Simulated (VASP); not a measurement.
# TiO2 (P4_2/nmc) in VASP: a series of runs, part 2 of 2

VASP 6.6.1. The steps go on from the part before.

## 3. Single point, r2SCAN

Contents of POSCAR:

```
TiO2
1.0
    3.3671171168      0.0000000000      0.0000000000
    0.0000000000      3.3671171168      0.0000000000
    0.0000000000      0.0000000000      5.2053215563
Ti O
2 4
Direct
    0.5000000000      0.5000000000      0.5000000000
    0.0000000000      0.0000000000      0.0000000000
    0.0000000000      0.5000000000      0.6626495867
    0.5000000000      0.0000000000      0.8373504133
    0.5000000000      0.0000000000      0.3373504133
    0.0000000000      0.5000000000      0.1626495867
```

Contents of INCAR.step1:

```
SYSTEM = TiO2
PREC = Accurate ; ENCUT = 520
ISMEAR = 0 ; SIGMA = 0.02
LREAL = .FALSE. ; LASPH = .TRUE.
NELM = 80 ; NBANDS = 33
GGA = PE ; ALGO = Normal
EDIFF = 1E-4 ; LWAVE = .TRUE.
LCHARG = .FALSE.
```

Contents of INCAR.step2:

```
SYSTEM = TiO2
PREC = Accurate ; ENCUT = 520
EDIFF = 1E-7 ; ISMEAR = 0
SIGMA = 0.02 ; LREAL = .FALSE.
LASPH = .TRUE. ; NELM = 80
ALGO = Normal ; ISIF = 2
LWAVE = .FALSE. ; LCHARG = .TRUE.
METAGGA = R2SCAN ; LMIXTAU = .TRUE.
LELF = .TRUE. ; LVHAR = .TRUE.
NBANDS = 33 ; ISTART = 1
```

Contents of KPOINTS:

```
regular mesh
0
G
  8 8 6
  0 0 0
```

Potentials or basis: VASP PAW PBE potentials, release 64 (Ti_sv, O).

The run is started by

```sh
$ cat potpaw_PBE.64/Ti_sv/POTCAR potpaw_PBE.64/O/POTCAR > POTCAR
$ cp INCAR.step1 INCAR
$ mpirun -np 1 vasp_std > vasp.out
$ cp INCAR.step2 INCAR
$ mpirun -np 1 vasp_std > vasp.out
```

OUTCAR:

```text
SYSTEM = TiO2
   PREC = Accurate
   ENCUT = 520
   EDIFF = 1E-7
   ISMEAR = 0
   LREAL = .FALSE.
   LASPH = .TRUE.
   NELM = 80
   ISIF = 2
   METAGGA = R2SCAN
   ISTART = 1

 ion  position               nearest neighbor table
   1  0.500  0.500  0.500-   3 1.88   5 1.88   5 1.88   3 1.88   4 2.43   4 2.43   6 2.43   6 2.43

   2  0.000  0.000  0.000-   4 1.88   6 1.88   6 1.88   4 1.88   3 2.43   5 2.43   3 2.43   5 2.43

   3  0.000  0.500  0.663-   1 1.88   1 1.88   2 2.43   2 2.43
   4  0.500  0.000  0.837-   2 1.88   2 1.88   1 2.43   1 2.43
   5  0.500  0.000  0.337-   1 1.88   1 1.88   2 2.43   2 2.43
   6  0.000  0.500  0.163-   2 1.88   2 1.88   1 2.43   1 2.43

  LATTYP: Found a simple tetragonal cell.
 ALAT       =     3.3671171168
 C/A-ratio  =     1.5459282751

  Lattice vectors:

 A1 = (   3.3671171168,   0.0000000000,   0.0000000000)
 A2 = (   0.0000000000,   3.3671171168,   0.0000000000)
 A3 = (   0.0000000000,   0.0000000000,   5.2053215563)

Analysis of symmetry for initial positions (statically):
=====================================================================
 Subroutine PRICEL returns:
 Original cell was already a primitive cell.

 Routine SETGRP: Setting up the symmetry group for a
 simple tetragonal supercell.

 Subroutine GETGRP returns: Found 16 space group operations
 (whereof  8 operations were pure point group operations)
 out of a pool of 16 trial point group operations.

The static configuration has the point symmetry D_2d.
 The point group associated with its full space group is D_4h.

Analysis of symmetry for dynamics (positions and initial velocities):
=====================================================================
 Subroutine PRICEL returns:
 Original cell was already a primitive cell.

 Routine SETGRP: Setting up the symmetry group for a
 simple tetragonal supercell.

 Subroutine GETGRP returns: Found 16 space group operations
 (whereof  8 operations were pure point group operations)
 out of a pool of 16 trial point group operations.

The dynamic configuration has the point symmetry D_2d.
 The point group associated with its full space group is D_4h.

 Subroutine INISYM returns: Found 16 space group operations
 (whereof  8 operations are pure point group operations),
 and found     1 'primitive' translations

----------------------------------------------------------------------------------------

                                     Primitive cell

  volume of cell :      59.0152

  direct lattice vectors                    reciprocal lattice vectors
     3.367117117  0.000000000  0.000000000     0.296989967  0.000000000  0.000000000
     0.000000000  3.367117117  0.000000000     0.000000000  0.296989967  0.000000000
     0.000000000  0.000000000  5.205321556     0.000000000  0.000000000  0.192111090

  length of vectors
     3.367117117  3.367117117  5.205321556     0.296989967  0.296989967  0.192111090

  position of ions in fractional coordinates (direct lattice)
     0.500000000  0.500000000  0.500000000
     0.000000000  0.000000000  0.000000000
     0.000000000  0.500000000  0.662649587
     0.500000000  0.000000000  0.837350413
     0.500000000  0.000000000  0.337350413
     0.000000000  0.500000000  0.162649587

  ion indices of the primitive-cell ions
[... 37 lines left out ...]
  0.125000  0.000000  0.000000      4.000000
  0.250000  0.000000  0.000000      4.000000
  0.375000  0.000000  0.000000      4.000000
  0.500000  0.000000  0.000000      2.000000
  0.125000  0.125000  0.000000      4.000000
[... 16 lines left out ...]
  0.375000  0.125000  0.166667     16.000000
  0.500000  0.125000  0.166667      8.000000
 [... further k-points ...]
   k-points           NKPTS =     60   k-points in BZ     NKDIM =     60   number of bands    NBANDS=     33
   number of dos      NEDOS =    301   number of ions     NIONS =      6
   total plane-waves  NPLWV =  31360
   dimension x,y,z NGX =    28 NGY =   28 NGZ =   40
   dimension x,y,z NGXF=    56 NGYF=   56 NGZF=   80
   ions per type =               2   4
   NGX,Y,Z   is equivalent  to a cutoff of  13.82, 13.82, 12.78 a.u.
   NGXF,Y,Z  is equivalent  to a cutoff of  27.65, 27.65, 25.55 a.u.
 SYSTEM =  TiO2
   PREC   = accura    normal or accurate (medium, high low for compatibility)
   ISTART =      1    job   : 0-new  1-cont  2-samecut
   ICHARG =      0    charge: 1-file 2-atom 10-const
   ISPIN  =      1    spin polarized calculation?
   LNONCOLLINEAR =      F non collinear calculations
   LSORBIT =      F    spin-orbit coupling
   LASPH  =      T    aspherical Exc in radial PAW
   ENCUT  =  520.0 eV  38.22 Ry    6.18 a.u.   6.26  6.26  9.68*2*pi/ulx,y,z
   NELM   =     80;   NELMIN=  2; NELMDL=  0     # of ELM steps
   EDIFF  = 0.1E-06   stopping-criterion for ELM
   LREAL  =      F    real-space projection
   EDIFFG = 0.1E-05   stopping-criterion for IOM
   NSW    =      0    number of steps for IOM
   IBRION =     -1    ionic relax: 0-MD 1-quasi-New 2-CG
   NFREE  =      0    steps in history (QN), initial steepest desc. (CG)
   ISIF   =      2    stress and relaxation
   ISYM   =      2    0-nonsym 1-usesym 2-fastsym
   POTIM  = 0.5000    time-step for ionic-motion
   TEBEG  =    0.0;   TEEND  =   0.0 temperature during run
   PSTRESS=    0.0 pullay stress
   NELECT =      48.0000    total number of electrons
   NUPDOWN=      -1.0000    fix difference up-down
   EMIN   =  10.00;   EMAX   =-10.00  energy-range for DOS
   EFERMI =   0.00;   METHOD = LEGACY
   ISMEAR =     0;   SIGMA  =   0.02  broadening in eV -4-tet -1-fermi 0-gaus
   EFERMI_NEDOS =   21; number of points for ismear=-14 and -15
   IALGO  =     38    algorithm
   IMIX   =      4    mixing-type and parameters
     AMIX     =   0.40;   BMIX     =  1.00
     AMIX_MAG =   1.60;   BMIX_MAG =  1.00
  volume/ion in A,a.u.               =       9.84        66.38
  Fermi-wavevector in a.u.,A,eV,Ry     =   1.528154  2.887793 31.773086  2.335256
  Thomas-Fermi vector in A             =   2.635952
   LORBIT       =      0    0 simple, 1 ext, 2 COOP (PROOUT), +10 PAW based schemes
   METAGGA = R2SCAN    functional components
   LHFCALC =     F    Hartree Fock is set to
   AEXX    =    0.0000 exact exchange contribution
   IVDW    =     0    specifies the selected vdW correction
   LEPSILON=     F    determine dielectric tensor
   LRPA    =     F    only Hartree local field effects (RPA)
 non-spin polarized calculation
 Gauss-broadening in eV      SIGMA  =   0.02
  energy-cutoff  :      520.00
  volume of cell :       59.02
 maximum number of plane-waves:      1624
 NGX is ok and might be reduce to    28

 number of electron      48.0000023 magnetization

 Free energy of the ion-electron system (eV)
  ---------------------------------------------------
  ext. energy  EPLUGINS =         0.00000000
  ---------------------------------------------------
  free energy    TOTEN  =       -69.09463918 eV

  energy without entropy =      -69.09463918  energy(sigma->0) =      -69.09463918

 E-fermi :   5.2631     XC(G=0): -12.5700

 val. band max:        5.0367213712   @ k =   0.0000   0.0000   0.5000
 cond. band min:       7.9904182773   @ k =   0.0000   0.0000   0.0000
 fundamental gap:      2.9536969060
 Fermi energy:         5.2630826124

 k-point     1 :       0.0000    0.0000    0.0000
  band No.  band energies     occupation
      1     -53.6097      2.00000
      2     -53.5925      2.00000
      3     -28.9534      2.00000
      4     -28.7772      2.00000
      5     -28.7291      2.00000
      6     -28.7291      2.00000
[... 853 lines left out ...]
     32      10.8814      0.00000
     33      11.6320      0.00000

 [... further k-points ...]

------------------------ aborting loop because EDIFF is reached ----------------------------------------

  FORCE on cell =-STRESS in cart. coord.  units (eV):
  Direction    XX          YY          ZZ          XY          YZ          ZX
  --------------------------------------------------------------------------------------
  -------------------------------------------------------------------------------------
  Total        0.6974398      0.6974398      0.2760150      0.0000000      0.0000000      0.0000000
  in kB       18.9344755     18.9344755      7.4934048      0.0000000      0.0000000      0.0000000
  external PRESSURE =      15.1207853 kB  Pullay stress =       0.0000000 kB

 VOLUME and BASIS-vectors are now :
 -----------------------------------------------------------------------------
  energy-cutoff  :      520.00
  volume of cell :       59.02
      direct lattice vectors                 reciprocal lattice vectors
     3.367117117  0.000000000  0.000000000     0.296989967  0.000000000  0.000000000
     0.000000000  3.367117117  0.000000000     0.000000000  0.296989967  0.000000000
     0.000000000  0.000000000  5.205321556     0.000000000  0.000000000  0.192111090

 POSITION                                       TOTAL-FORCE (eV/Angst)
 -----------------------------------------------------------------------------------
      1.68356      1.68356      2.60266         0.000000     -0.000000      0.000000
      0.00000      0.00000      0.00000        -0.000000      0.000000      0.000000
      0.00000      1.68356      3.44930        -0.000000     -0.000000      0.097460
      1.68356      0.00000      4.35868        -0.000000      0.000000     -0.097460
      1.68356      0.00000      1.75602        -0.000000      0.000000     -0.097460
      0.00000      1.68356      0.84664        -0.000000      0.000000      0.097460
 -----------------------------------------------------------------------------------
    total drift:                                0.000000      0.000000      0.000000

  FREE ENERGIE OF THE ION-ELECTRON SYSTEM (eV)
  ---------------------------------------------------
  free  energy   TOTEN  =       -69.0946391783 eV

  energy  without entropy=      -69.0946391783  energy(sigma->0) =      -69.09463918
```

Run time: 13 min. Hardware: 1 thread of AMD EPYC 7R43 (Zen 3), shared host; peak memory 0.2 GiB.

What came out:

- Free energy: -69.0946 eV
- Pressure: 1.5 GPa
- Largest force: 0.097 eV/Å
- Band gap on the k mesh: 2.95 eV (least direct gap 2.98 eV)

Forces on the atoms (eV/Å):
```
Ti   0.000  0.000  0.000
Ti   0.000  0.000  0.000
O    0.000  0.000  0.097
O    0.000  0.000 -0.097
O    0.000  0.000 -0.097
O    0.000  0.000  0.097
```

Stress tensor (GPa, compression positive):
```
1.89 0.00 0.00
0.00 1.89 0.00
0.00 0.00 0.75
```

Levels at points of the mesh, in eV from the valence-band top:
| k point | band 20 | band 21 | band 22 | band 23 | band 24 | band 25 | band 26 | band 27 | band 28 | band 29 |
| --- | --- | --- | --- | --- | --- | --- | --- | --- | --- | --- |
| (0.00, 0.00, 0.00) | -2.19 | -2.02 | -0.44 | -0.03 | -0.03 | 2.95 | 3.39 | 3.81 | 5.12 | 5.58 |
| (0.50, 0.00, 0.00) | -2.27 | -1.39 | -1.39 | -0.34 | -0.34 | 3.29 | 3.29 | 4.23 | 4.23 | 4.34 |
| (0.50, 0.50, 0.00) | -1.53 | -1.12 | -1.12 | -0.62 | -0.62 | 3.20 | 3.20 | 3.86 | 3.86 | 4.28 |
| (0.00, 0.00, 0.50) | -2.62 | -1.60 | -1.60 | 0.00 | 0.00 | 3.17 | 3.17 | 4.33 | 4.33 | 5.90 |
| (0.50, 0.00, 0.50) | -1.94 | -1.88 | -1.88 | -0.68 | -0.68 | 3.18 | 3.18 | 3.90 | 3.90 | 4.27 |
| (0.50, 0.50, 0.50) | -2.10 | -2.10 | -2.10 | -0.34 | -0.34 | 3.54 | 3.54 | 4.13 | 4.13 | 4.13 |

Caveat: the PAW data sets were made with another functional, which shifts forces and pressure a little.

## 4. Single point, r2SCAN

POSCAR is that of step 3.

Contents of INCAR.step1:

```
ALGO = Normal
EDIFF = 1E-4
ENCUT = 520
GGA = PE
ISMEAR = 0
LASPH = True
LCHARG = False
LREAL = False
LWAVE = True
NBANDS = 33
NELM = 60
PREC = Accurate
SIGMA = 0.02
```

Contents of INCAR.step2:

```
ALGO = Normal
EDIFF = 1E-7
ENCUT = 520
ISIF = 2
ISMEAR = 0
ISTART = 1
LASPH = True
LCHARG = True
LELF = True
LMIXTAU = True
LREAL = False
LVHAR = True
LWAVE = False
METAGGA = R2SCAN
NBANDS = 33
NELM = 60
PREC = Accurate
SIGMA = 0.02
```

Contents of KPOINTS:

```
k-points
0
Gamma
  8 8 6
```

The run is started by

```sh
$ cat potpaw_PBE.64/Ti_sv/POTCAR potpaw_PBE.64/O/POTCAR > POTCAR
$ cp INCAR.step1 INCAR
$ mpirun -np 1 vasp_std > vasp.out
$ cp INCAR.step2 INCAR
$ mpirun -np 1 vasp_std > vasp.out
```

Run time: 18 min. Hardware: 1 thread of AMD EPYC 7R43 (Zen 3), shared host; peak memory 0.2 GiB.

Results (log left out):

| Quantity | Value |
| --- | --- |
| Free energy | -69.0946 eV |
| Pressure | 1.5 GPa |
| Largest force | 0.097 eV/Å |
| Band gap on the k mesh | 2.95 eV (least direct gap 2.98 eV) |

Forces on the atoms (eV/Å):
```
Ti   0.000  0.000  0.000
Ti   0.000  0.000  0.000
O    0.000  0.000  0.097
O    0.000  0.000 -0.097
O    0.000  0.000 -0.097
O    0.000  0.000  0.097
```

Stress tensor (GPa, compression positive):
```
1.89 0.00 0.00
0.00 1.89 0.00
0.00 0.00 0.75
```

Levels at points of the mesh, in eV from the valence-band top:
```
           k point  band 22  band 23  band 24  band 25  band 26  band 27
(0.00, 0.00, 0.00)    -0.44    -0.03    -0.03     2.95     3.39     3.81
(0.50, 0.00, 0.00)    -1.39    -0.34    -0.34     3.29     3.29     4.23
(0.50, 0.50, 0.00)    -1.12    -0.62    -0.62     3.20     3.20     3.86
(0.00, 0.00, 0.50)    -1.60     0.00     0.00     3.17     3.17     4.33
(0.50, 0.00, 0.50)    -1.88    -0.68    -0.68     3.18     3.18     3.90
(0.50, 0.50, 0.50)    -2.10    -0.34    -0.34     3.54     3.54     4.13
```

Caveat: the PAW data sets were made with another functional, which shifts forces and pressure a little. A k mesh can miss the band edges.
